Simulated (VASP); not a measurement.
# Si2Ni in VASP: single point with PBE

Aim: the single point of Si2Ni with PBE.

All numbers are computed with VASP 6.6.1; they aren't measurements. Logs are shortened: lines on timing, memory, paths and dates and some standing lists are left out, and cuts for length are marked.

## 1. The cell of the first run

The cell holds a slab with vacuum, 3 atoms: a = 3.952 Å, b = 3.952 Å, c = 27.310 Å, α = 90.00°, β = 90.00°, γ = 120.00°.

## 2. Single point, PBE

The input, INCAR:

```
SYSTEM = Si2Ni
ALGO = Normal
DIPOL = 0.5 0.5 0.602
EDIFF = 1E-6
ENCUT = 520
GGA = PE
GGA_COMPAT = .False.
IDIPOL = 3
ISIF = 2
ISMEAR = 1
LASPH = .True.
LCHARG = .True.
LDIPOL = .True.
LELF = .True.
LREAL = .False.
LVACPOTAV = .True.
LVHAR = .True.
LWAVE = .False.
NBANDS = 16
NELM = 120
NELMDL = -8
PREC = Accurate
SIGMA = 0.1
```

The input, KPOINTS:

```
k-points
0
Gamma
  12 12 1
  0 0 0
```

The input, POSCAR:

```
Si2Ni
1.0
    3.9524619559      0.0000000000      0.0000000000
   -1.9762309780      3.4229324613      0.0000000000
    0.0000000000      0.0000000000     27.3104678586
Si Ni
2 1
Direct
    1.0000000000      0.0000000000      0.5794885995
    0.3333333333      0.6666666667      0.6250972062
    0.6666666667      0.3333333333      0.6006794061
```

Potentials or basis: VASP PAW PBE potentials, release 64 (Si, Ni).

Command:

```bash
> cat potpaw_PBE.64/Si/POTCAR potpaw_PBE.64/Ni/POTCAR > POTCAR
> mpirun -np 1 vasp_std > vasp.out
```

OUTCAR:

```text
SYSTEM = Si2Ni
   EDIFF = 1E-6
   ENCUT = 520
   GGA = PE
   ISIF = 2
   ISMEAR = 1
   LASPH = .True.
   LREAL = .False.
   NELM = 120
   NELMDL = -8
   PREC = Accurate

 ion  position               nearest neighbor table
   1  0.000  0.000  0.579-   3 2.35   3 2.35   3 2.35   2 2.60   2 2.60   2 2.60
   2  0.333  0.667  0.625-   3 2.38   3 2.38   3 2.38   1 2.60   1 2.60   1 2.60
   3  0.667  0.333  0.601-   1 2.35   1 2.35   1 2.35   2 2.38   2 2.38   2 2.38

  LATTYP: Found a hexagonal cell.
 ALAT       =     3.9524619559
 C/A-ratio  =     6.9097357959

  Lattice vectors:

 A1 = (   3.9524619559,   0.0000000000,   0.0000000000)
 A2 = (  -1.9762309780,   3.4229324613,   0.0000000000)
 A3 = (   0.0000000000,   0.0000000000,  27.3104678586)

Analysis of symmetry for initial positions (statically):
=====================================================================
 Subroutine PRICEL returns:
 Original cell was already a primitive cell.

 Routine SETGRP: Setting up the symmetry group for a
 hexagonal supercell.

 Subroutine GETGRP returns: Found  6 space group operations
 (whereof  6 operations were pure point group operations)
 out of a pool of 24 trial point group operations.

The static configuration has the point symmetry C_3v.

Analysis of symmetry for dynamics (positions and initial velocities):
=====================================================================
 Subroutine PRICEL returns:
 Original cell was already a primitive cell.

 Routine SETGRP: Setting up the symmetry group for a
 hexagonal supercell.

 Subroutine GETGRP returns: Found  6 space group operations
 (whereof  6 operations were pure point group operations)
 out of a pool of 24 trial point group operations.

The dynamic configuration has the point symmetry C_3v.

 Subroutine INISYM returns: Found  6 space group operations
 (whereof  6 operations are pure point group operations),
 and found     1 'primitive' translations

----------------------------------------------------------------------------------------

                                     Primitive cell

  volume of cell :     369.4836

  direct lattice vectors                    reciprocal lattice vectors
     3.952461956  0.000000000  0.000000000     0.253006863  0.146073580  0.000000000
    -1.976230978  3.422932461  0.000000000     0.000000000  0.292147161  0.000000000
     0.000000000  0.000000000 27.310467859     0.000000000  0.000000000  0.036615997

[... 83 lines left out ...]
   IBRION =     -1    ionic relax: 0-MD 1-quasi-New 2-CG
   NFREE  =      0    steps in history (QN), initial steepest desc. (CG)
   ISIF   =      2    stress and relaxation
   ISYM   =      2    0-nonsym 1-usesym 2-fastsym
   POTIM  = 0.5000    time-step for ionic-motion
   TEBEG  =    0.0;   TEEND  =   0.0 temperature during run
   PSTRESS=    0.0 pullay stress
   NELECT =      18.0000    total number of electrons
   NUPDOWN=      -1.0000    fix difference up-down
   EMIN   =  10.00;   EMAX   =-10.00  energy-range for DOS
   EFERMI =   0.00;   METHOD = LEGACY
   ISMEAR =     1;   SIGMA  =   0.10  broadening in eV -4-tet -1-fermi 0-gaus
   EFERMI_NEDOS =   21; number of points for ismear=-14 and -15
   IALGO  =     38    algorithm
   IMIX   =      4    mixing-type and parameters
     AMIX     =   0.40;   BMIX     =  1.00
     AMIX_MAG =   1.60;   BMIX_MAG =  1.00
  volume/ion in A,a.u.               =     123.16       831.13
  Fermi-wavevector in a.u.,A,eV,Ry     =   0.597907  1.129881  4.863991  0.357493
  Thomas-Fermi vector in A             =   1.648811
   LORBIT       =      0    0 simple, 1 ext, 2 COOP (PROOUT), +10 PAW based schemes
   GGA     = PE    functional components
   LHFCALC =     F    Hartree Fock is set to
   AEXX    =    0.0000 exact exchange contribution
   IVDW    =     0    specifies the selected vdW correction
   LEPSILON=     F    determine dielectric tensor
   LRPA    =     F    only Hartree local field effects (RPA)
 non-spin polarized calculation
 Methfessel and Paxton  Order N= 1 SIGMA  =   0.10
  energy-cutoff  :      520.00
  volume of cell :      369.48
 maximum number of plane-waves:     10031
 NGX is ok and might be reduce to    30
   NGX = 15   NGY = 15   NGZ =101

 number of electron      18.0000009 magnetization

 dipolmoment           0.000000      0.000000     -0.002164 electrons x Angstroem

 Free energy of the ion-electron system (eV)
  ---------------------------------------------------
  ext. energy  EPLUGINS =         0.00000000
  ---------------------------------------------------
  free energy    TOTEN  =       -15.54092514 eV

  energy without entropy =      -15.53832529  energy(sigma->0) =      -15.54005853

 E-fermi :  -2.9860     XC(G=0):  -1.9227

 val. band max:       -2.9907581202   @ k =   0.1667  -0.0000   0.0000
 cond. band min:      -2.9345675730   @ k =   0.4167  -0.0000   0.0000
 fundamental gap:      0.0561905471
 Fermi energy:        -2.9860035320

 k-point     1 :       0.0000    0.0000    0.0000
  band No.  band energies     occupation
      1     -14.1430      2.00000
      2      -7.7387      2.00000
      3      -6.9666      2.00000
      4      -6.9666      2.00000
      5      -5.0883      2.00000
      6      -4.9328      2.00000
[... 338 lines left out ...]
      3      -8.2876      2.00000
      4      -5.9759      2.00000
      5      -5.8970      2.00000
      6      -5.2738      2.00000
[... 8 lines left out ...]
     15       3.6919      0.00000
     16       3.7548      0.00000

------------------------ aborting loop because EDIFF is reached ----------------------------------------

  FORCE on cell =-STRESS in cart. coord.  units (eV):
  Direction    XX          YY          ZZ          XY          YZ          ZX
  --------------------------------------------------------------------------------------
  -------------------------------------------------------------------------------------
  Total       -3.2821958     -3.2821958     -0.8851410      0.0000000      0.0000000      0.0000000
  in kB      -14.2324575    -14.2324575     -3.8382022      0.0000000      0.0000000      0.0000000
  external PRESSURE =     -10.7677058 kB  Pullay stress =       0.0000000 kB

 VOLUME and BASIS-vectors are now :
 -----------------------------------------------------------------------------
  energy-cutoff  :      520.00
  volume of cell :      369.48
      direct lattice vectors                 reciprocal lattice vectors
     3.952461956  0.000000000  0.000000000     0.253006863  0.146073580  0.000000000
    -1.976230978  3.422932461  0.000000000     0.000000000  0.292147161  0.000000000
     0.000000000  0.000000000 27.310467859     0.000000000  0.000000000  0.036615997

 POSITION                                       TOTAL-FORCE (eV/Angst)
 -----------------------------------------------------------------------------------
      0.00000      0.00000     15.82610         0.000000     -0.000000      0.617569
     -0.00000      2.28195     17.07170        -0.000000      0.000000     -0.784641
      1.97623      1.14098     16.40484         0.000000      0.000000      0.167072
 -----------------------------------------------------------------------------------
    total drift:                                0.000000     -0.000000      0.000386

  FREE ENERGIE OF THE ION-ELECTRON SYSTEM (eV)
  ---------------------------------------------------
  free  energy   TOTEN  =       -15.5409251420 eV

  energy  without entropy=      -15.5383252918  energy(sigma->0) =      -15.54005853

 vacuum level on the upper side and lower side of the slab         1.536         1.565
```

Wall time 3.1 min (1 thread of AMD EPYC 7R13 (Zen 3), shared host); peak memory 0.44 GiB.

Results:

```
Free energy            : -15.5409 eV
Largest force          : 0.785 eV/Å
Band gap on the k mesh : zero (bands 9 and 10 overlap by 1.68 eV)
```

Forces in eV/Å, atoms in the order of the input:
```
Si   0.000  0.000  0.618
Si   0.000  0.000 -0.785
Ni   0.000  0.000  0.167
```

Levels at points of the mesh, in eV from the Fermi level:
| k point | band 5 | band 6 | band 7 | band 8 | band 9 | band 10 | band 11 | band 12 | band 13 | band 14 |
| --- | --- | --- | --- | --- | --- | --- | --- | --- | --- | --- |
| (0.00, 0.00, 0.00) | -2.10 | -1.95 | -1.95 | 1.09 | 1.44 | 1.44 | 1.77 | 2.16 | 2.16 | 4.10 |
| (0.50, 0.00, 0.00) | -2.67 | -2.54 | -1.98 | -1.69 | -1.00 | -0.25 | 2.09 | 2.82 | 5.22 | 5.54 |

The gap in the log of VASP goes by the Fermi energy; the results here count the filled bands.